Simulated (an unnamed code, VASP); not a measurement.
Two plane-wave programs on WS2

```
W S
1.0
     3.15959    0.00000    0.00000
    -1.57980    2.73629    0.00000
     0.00000    0.00000   23.80376
W S
2 4
Direct
  0.00000 0.00000 0.25525
  0.66667 0.33333 0.52251
  0.33333 0.66667 0.32146
  0.33333 0.66667 0.18905
  0.00000 0.00000 0.58872
  0.00000 0.00000 0.45631
```

Alike in both runs: task single point; functional PBE; dispersion D3(BJ); k mesh 9 × 9 × 1; occupations gaussian, width 0.05 eV; no spin polarisation.

|  | VASP | unnamed code |
| --- | --- | --- |
| version | VASP 6.6.1 | unnamed code |
| potentials or method | VASP PAW PBE potentials, release 64 (W_sv, S), cutoff 400 eV | scalar-relativistic, plane waves, PAW |
| valence electrons in the cell | 52 | 52 |

|  | VASP | unnamed code | unnamed code less VASP |
| --- | --- | --- | --- |
| gap on the k mesh at the Fermi level (eV) | 1.64 | 1.63 | -0.016 |
| least direct gap on the mesh (eV) | 1.88 | 1.88 | -0.002 |
| rms of the force components (eV/Å) | 0.022 | 0.022 | -0.0002 |

Neither program's run includes spin-orbit coupling.

Cost of the runs:

- unnamed code: 20 s of wall time on 1 thread of an Arm Neoverse N1, started by `dft run input.yaml --threads 1 --pin off --max-ram 3072MiB --backend cpu --events-out ev --progress --plain --runs-dir out`.

Each run was timed once on a shared host, so it is rough. A run may also have computed things that aren't shown. The unnamed code was a development build.
